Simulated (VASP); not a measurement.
# NiF4 (I-43m) in VASP: single point with PBE

Aim: the single point of NiF4 with PBE.

All numbers are computed with VASP 6.6.1; they aren't measurements. Logs are shortened: lines on timing, memory, paths and dates and some standing lists are left out, and cuts for length are marked.

## 1. The cell of the first run

Symmetry: I-43m, No. 217, cubic system. Conventional cell: a = 5.501 Å, b = 5.501 Å, c = 5.501 Å, α = 90.00°, β = 90.00°, γ = 90.00°. Within 2.3 Å of Ni (site symmetry -43m) lie 4 F at 1.76 Å. Within 2.3 Å of F (site symmetry 3m) lie 1 Ni at 1.76 Å.

The cell was generated, and may not be a known phase.

## 2. Single point, PBE, collinear spin, ferromagnetic start

The input, INCAR:

```
SYSTEM = NiF4
PREC = Accurate ; ENCUT = 600
EDIFF = 1E-6 ; ISMEAR = 0
SIGMA = 0.15 ; LREAL = .FALSE.
LASPH = .TRUE. ; NELM = 200
ALGO = Normal ; ISIF = 2
LWAVE = .FALSE. ; LCHARG = .TRUE.
ISPIN = 2 ; MAGMOM = 2 0 0 0 0
LORBIT = 11 ; LMAXMIX = 4
GGA = PE ; LELF = .TRUE.
LVHAR = .TRUE. ; NBANDS = 31
GGA_COMPAT = .FALSE.
```

The input, KPOINTS:

```
Automatic mesh
0
G
  3 3 3
  0 0 0
```

The input, POSCAR:

```
NiF4
1.0
   -2.7504220535      2.7504220535      2.7504220535
    2.7504220535     -2.7504220535      2.7504220535
    2.7504220535      2.7504220535     -2.7504220535
Ni F
1 4
Direct
    0.0000000000      0.0000000000      0.0000000000
    0.3688290332      0.3688290332      0.3688290332
    0.6311709668      0.0000000000      0.0000000000
    0.0000000000      0.0000000000      0.6311709668
    0.0000000000      0.6311709668      0.0000000000
```

Potentials or basis: VASP PAW PBE potentials, release 64 (Ni, F).

The run is started by

```console
$ cat potpaw_PBE.64/Ni/POTCAR potpaw_PBE.64/F/POTCAR > POTCAR
$ mpirun -np 1 vasp_std > vasp.out
```

OUTCAR:

```text
SYSTEM = NiF4
   PREC = Accurate
   ENCUT = 600
   EDIFF = 1E-6
   ISMEAR = 0
   LREAL = .FALSE.
   LASPH = .TRUE.
   NELM = 200
   ISIF = 2
   ISPIN = 2
   LORBIT = 11
   GGA = PE

 ion  position               nearest neighbor table
   1  0.000  0.000  0.000-   2 1.76   3 1.76   4 1.76   5 1.76
   2  0.369  0.369  0.369-   1 1.76
   3  0.631  0.000  0.000-   1 1.76
   4  0.000  0.000  0.631-   1 1.76
   5  0.000  0.631  0.000-   1 1.76

  LATTYP: Found a body centered cubic cell.
 ALAT       =     5.5008441070

  Lattice vectors:

 A1 = (  -2.7504220535,   2.7504220535,   2.7504220535)
 A2 = (   2.7504220535,  -2.7504220535,   2.7504220535)
 A3 = (   2.7504220535,   2.7504220535,  -2.7504220535)

Analysis of symmetry for initial positions (statically):
=====================================================================
 Subroutine PRICEL returns:
 Original cell was already a primitive cell.

 Routine SETGRP: Setting up the symmetry group for a
 body centered cubic supercell.

 Subroutine GETGRP returns: Found 24 space group operations
 (whereof 24 operations were pure point group operations)
 out of a pool of 48 trial point group operations.

The static configuration has the point symmetry T_d .

Analysis of symmetry for dynamics (positions and initial velocities):
=====================================================================
 Subroutine PRICEL returns:
 Original cell was already a primitive cell.

 Routine SETGRP: Setting up the symmetry group for a
 body centered cubic supercell.

 Subroutine GETGRP returns: Found 24 space group operations
 (whereof 24 operations were pure point group operations)
 out of a pool of 48 trial point group operations.

The dynamic configuration has the point symmetry T_d .

Analysis of structural, dynamic, and magnetic symmetry:
=====================================================================
 Subroutine PRICEL returns:
 Original cell was already a primitive cell.

 Routine SETGRP: Setting up the symmetry group for a
 body centered cubic supercell.

 Subroutine GETGRP returns: Found 24 space group operations
 (whereof 24 operations were pure point group operations)
 out of a pool of 48 trial point group operations.

The overall configuration has the point symmetry T_d .

 Subroutine INISYM returns: Found 24 space group operations
 (whereof 24 operations are pure point group operations),
 and found     1 'primitive' translations

----------------------------------------------------------------------------------------

                                     Primitive cell

  volume of cell :      83.2258

  direct lattice vectors                    reciprocal lattice vectors
    -2.750422053  2.750422053  2.750422053     0.000000000  0.181790282  0.181790282
     2.750422053 -2.750422053  2.750422053     0.181790282  0.000000000  0.181790282
     2.750422053  2.750422053 -2.750422053     0.181790282  0.181790282  0.000000000

  length of vectors
     4.763870739  4.763870739  4.763870739     0.257090282  0.257090282  0.257090282

  position of ions in fractional coordinates (direct lattice)
     0.000000000  0.000000000  0.000000000
     0.368829033  0.368829033  0.368829033
     0.631170967  0.000000000  0.000000000
     0.000000000  0.000000000  0.631170967
     0.000000000  0.631170967  0.000000000

  ion indices of the primitive-cell ions
   primitive index   ion index
                 1           1
                 2           2
                 3           3
                 4           4
                 5           5

----------------------------------------------------------------------------------------

 KPOINTS: Automatic mesh

Automatic generation of k-mesh.
 Grid dimensions read from file:
 generate k-points for:    3    3    3

 Generating k-lattice:

  Cartesian coordinates                     Fractional coordinates (reciprocal lattice)
     0.000000000  0.060596761  0.060596761     0.333333333  0.000000000  0.000000000
     0.060596761  0.000000000  0.060596761     0.000000000  0.333333333  0.000000000
     0.060596761  0.060596761  0.000000000     0.000000000  0.000000000  0.333333333

  Length of vectors
     0.085696761  0.085696761  0.085696761

  Shift w.r.t. Gamma in fractional coordinates (k-lattice)
     0.000000000  0.000000000  0.000000000

 Subroutine IBZKPT returns following result:
 ===========================================

 Found      4 irreducible k-points:

 Following reciprocal coordinates:
            Coordinates               Weight
  0.000000  0.000000  0.000000      1.000000
  0.333333  0.000000  0.000000     12.000000
  0.333333  0.333333  0.000000      8.000000
 -0.333333  0.333333  0.333333      6.000000
   k-points           NKPTS =      4   k-points in BZ     NKDIM =      4   number of bands    NBANDS=     31
   number of dos      NEDOS =    301   number of ions     NIONS =      5
   total plane-waves  NPLWV =  64000
   dimension x,y,z NGX =    40 NGY =   40 NGZ =   40
   dimension x,y,z NGXF=    80 NGYF=   80 NGZF=   80
   ions per type =               1   4
   NGX,Y,Z   is equivalent  to a cutoff of  13.96, 13.96, 13.96 a.u.
   NGXF,Y,Z  is equivalent  to a cutoff of  27.92, 27.92, 27.92 a.u.
 SYSTEM =  NiF4
   PREC   = accura    normal or accurate (medium, high low for compatibility)
   ISTART =      0    job   : 0-new  1-cont  2-samecut
   ICHARG =      2    charge: 1-file 2-atom 10-const
   ISPIN  =      2    spin polarized calculation?
   LNONCOLLINEAR =      F non collinear calculations
   LSORBIT =      F    spin-orbit coupling
   LASPH  =      T    aspherical Exc in radial PAW
   ENCUT  =  600.0 eV  44.10 Ry    6.64 a.u.   9.51  9.51  9.51*2*pi/ulx,y,z
   NELM   =    200;   NELMIN=  2; NELMDL= -5     # of ELM steps
   EDIFF  = 0.1E-05   stopping-criterion for ELM
   LREAL  =      F    real-space projection
   EDIFFG = 0.1E-04   stopping-criterion for IOM
   NSW    =      0    number of steps for IOM
   IBRION =     -1    ionic relax: 0-MD 1-quasi-New 2-CG
   NFREE  =      0    steps in history (QN), initial steepest desc. (CG)
   ISIF   =      2    stress and relaxation
   ISYM   =      2    0-nonsym 1-usesym 2-fastsym
   POTIM  = 0.5000    time-step for ionic-motion
   TEBEG  =    0.0;   TEEND  =   0.0 temperature during run
   PSTRESS=    0.0 pullay stress
   NELECT =      38.0000    total number of electrons
   NUPDOWN=      -1.0000    fix difference up-down
   EMIN   =  10.00;   EMAX   =-10.00  energy-range for DOS
   EFERMI =   0.00;   METHOD = LEGACY
   ISMEAR =     0;   SIGMA  =   0.15  broadening in eV -4-tet -1-fermi 0-gaus
   EFERMI_NEDOS =   21; number of points for ismear=-14 and -15
   IALGO  =     38    algorithm
   IMIX   =      4    mixing-type and parameters
     AMIX     =   0.40;   BMIX     =  1.00
     AMIX_MAG =   1.60;   BMIX_MAG =  1.00
  volume/ion in A,a.u.               =      16.65       112.33
  Fermi-wavevector in a.u.,A,eV,Ry     =   1.260618  2.382222 21.621789  1.589157
  Thomas-Fermi vector in A             =   2.394118
   LORBIT       =     11    0 simple, 1 ext, 2 COOP (PROOUT), +10 PAW based schemes
   GGA     = PE    functional components
   LHFCALC =     F    Hartree Fock is set to
   AEXX    =    0.0000 exact exchange contribution
   IVDW    =     0    specifies the selected vdW correction
   LEPSILON=     F    determine dielectric tensor
   LRPA    =     F    only Hartree local field effects (RPA)
 spin polarized calculation
 Gauss-broadening in eV      SIGMA  =   0.15
  energy-cutoff  :      600.00
  volume of cell :       83.23
 maximum number of plane-waves:      2814
 NGX is ok and might be reduce to    40
   NGX = 19   NGY = 19   NGZ = 19

 number of electron      38.0000007 magnetization       3.9999308

 Free energy of the ion-electron system (eV)
  ---------------------------------------------------
  ext. energy  EPLUGINS =         0.00000000
  ---------------------------------------------------
  free energy    TOTEN  =       -18.42846921 eV

  energy without entropy =      -18.36423464  energy(sigma->0) =      -18.39635192

 E-fermi :  -3.4861     XC(G=0):  -7.8886

 val. band max:       -3.5145999234   @ k =   0.3333   0.3333   0.0000
 cond. band min:      -3.4280783703   @ k =   0.3333   0.0000   0.0000
 fundamental gap:      0.0865215530
 Fermi energy:        -3.4861230827

 spin component 1

 k-point     1 :       0.0000    0.0000    0.0000
  band No.  band energies     occupation
      1     -25.3253      1.00000
      2     -24.8586      1.00000
      3     -24.8586      1.00000
      4     -24.8586      1.00000
      5      -8.7912      1.00000
      6      -8.7912      1.00000
[... 23 lines left out ...]
     30      13.4263      0.00000
     31      13.4263      0.00000

 k-point     2 :       0.3333    0.0000    0.0000
  band No.  band energies     occupation
      1     -25.2137      1.00000
      2     -24.9297      1.00000
      3     -24.8887      1.00000
      4     -24.8615      1.00000
      5      -9.0871      1.00000
      6      -8.9771      1.00000
[... 23 lines left out ...]
     30      14.6927      0.00000
     31      14.9937      0.00000

 k-point     3 :       0.3333    0.3333    0.0000
  band No.  band energies     occupation
      1     -25.1283      1.00000
      2     -24.9468      1.00000
      3     -24.9468      1.00000
      4     -24.8681      1.00000
      5      -9.0964      1.00000
      6      -9.0964      1.00000
[... 23 lines left out ...]
     30      14.3580      0.00000
     31      16.0945      0.00000

 k-point     4 :      -0.3333    0.3333    0.3333
  band No.  band energies     occupation
      1     -25.1138      1.00000
      2     -24.9426      1.00000
      3     -24.9426      1.00000
      4     -24.8828      1.00000
      5      -9.0884      1.00000
      6      -9.0884      1.00000
[... 23 lines left out ...]
     30      13.4409      0.00000
     31      15.9808      0.00000
 Fermi energy:        -3.4861230827

 spin component 2

 k-point     1 :       0.0000    0.0000    0.0000
  band No.  band energies     occupation
      1     -24.5519      1.00000
      2     -24.0479      1.00000
      3     -24.0479      1.00000
      4     -24.0479      1.00000
      5      -7.1758      1.00000
      6      -7.1758      1.00000
[... 23 lines left out ...]
     30      13.6309      0.00000
     31      13.6309      0.00000

 k-point     2 :       0.3333    0.0000    0.0000
  band No.  band energies     occupation
      1     -24.4330      1.00000
      2     -24.1245      1.00000
      3     -24.0807      1.00000
      4     -24.0511      1.00000
      5      -7.4711      1.00000
      6      -7.4560      1.00000
[... 23 lines left out ...]
     30      14.8704      0.00000
     31      15.1497      0.00000

 k-point     3 :       0.3333    0.3333    0.0000
  band No.  band energies     occupation
      1     -24.3425      1.00000
      2     -24.1424      1.00000
      3     -24.1424      1.00000
      4     -24.0587      1.00000
      5      -7.4778      1.00000
      6      -7.4778      1.00000
[... 23 lines left out ...]
     30      14.5519      0.00000
     31      16.4110      0.00000

 k-point     4 :      -0.3333    0.3333    0.3333
  band No.  band energies     occupation
      1     -24.3259      1.00000
      2     -24.1377      1.00000
      3     -24.1377      1.00000
      4     -24.0765      1.00000
      5      -7.5081      1.00000
      6      -7.4615      1.00000
[... 23 lines left out ...]
     30      13.6752      0.00000
     31      16.2377      0.00000

------------------------ aborting loop because EDIFF is reached ----------------------------------------

  FORCE on cell =-STRESS in cart. coord.  units (eV):
  Direction    XX          YY          ZZ          XY          YZ          ZX
  --------------------------------------------------------------------------------------
  -------------------------------------------------------------------------------------
  Total        0.4456553      0.4456553      0.4456553     -0.0000000     -0.0000000      0.0000000
  in kB        8.5792957      8.5792957      8.5792957     -0.0000000     -0.0000000      0.0000000
  external PRESSURE =       8.5792957 kB  Pullay stress =       0.0000000 kB

 VOLUME and BASIS-vectors are now :
 -----------------------------------------------------------------------------
  energy-cutoff  :      600.00
  volume of cell :       83.23
      direct lattice vectors                 reciprocal lattice vectors
    -2.750422053  2.750422053  2.750422053     0.000000000  0.181790282  0.181790282
     2.750422053 -2.750422053  2.750422053     0.181790282  0.000000000  0.181790282
     2.750422053  2.750422053 -2.750422053     0.181790282  0.181790282  0.000000000

 POSITION                                       TOTAL-FORCE (eV/Angst)
 -----------------------------------------------------------------------------------
      0.00000      0.00000      0.00000        -0.000000      0.000000      0.000000
      1.01444      1.01444      1.01444         0.047104      0.047104      0.047104
     -1.73599      1.73599      1.73599         0.047104     -0.047104     -0.047104
      1.73599      1.73599     -1.73599        -0.047104     -0.047104      0.047104
      1.73599     -1.73599      1.73599        -0.047104      0.047104     -0.047104
 -----------------------------------------------------------------------------------
    total drift:                               -0.000008     -0.000008     -0.000014

  FREE ENERGIE OF THE ION-ELECTRON SYSTEM (eV)
  ---------------------------------------------------
  free  energy   TOTEN  =       -18.4284692074 eV

  energy  without entropy=      -18.3642346365  energy(sigma->0) =      -18.39635192

 total charge

# of ion       s       p       d       tot
------------------------------------------
    1        0.457   0.671   7.996   9.125
    2        1.745   4.240   0.000   5.985
    3        1.745   4.240   0.000   5.985
    4        1.745   4.240   0.000   5.985
    5        1.745   4.240   0.000   5.985
--------------------------------------------------
tot          7.437  17.632   7.996  33.064

 magnetization (x)

# of ion       s       p       d       tot
------------------------------------------
    1       -0.012   0.059   2.100   2.146
    2        0.003   0.408   0.000   0.411
    3        0.003   0.408   0.000   0.411
    4        0.003   0.408   0.000   0.411
    5        0.003   0.408   0.000   0.411
--------------------------------------------------
tot         -0.002   1.692   2.100   3.790
```

It took 44 s on 1 thread of Intel Xeon 8481C, shared host; peak memory 0.28 GiB.

What came out:

* Free energy: -18.4285 eV
* Pressure: 0.9 GPa
* Largest force: 0.082 eV/Å
* Band gap on the k mesh: zero (filled and empty bands overlap)
* Net moment: 4.00 μB per cell
* Site moments: Ni +2.15; F +0.41 μB
* Valence electrons inside the program's atomic spheres: Ni 9.12; F 5.99

Forces on the atoms (eV/Å):
```
Ni   0.000  0.000  0.000
F    0.047  0.047  0.047
F    0.047 -0.047 -0.047
F   -0.047 -0.047  0.047
F   -0.047  0.047 -0.047
```

Caveat: the k points lie up to 0.54 Å⁻¹ apart; a cell with one magnetic atom can't hold antiferromagnetic order, which such compounds often take; semilocal functionals often make such compounds metallic where correlation or magnetic order opens a gap, which also shifts bond lengths.

The gap in the log of VASP goes by the Fermi energy; the results here count the filled bands.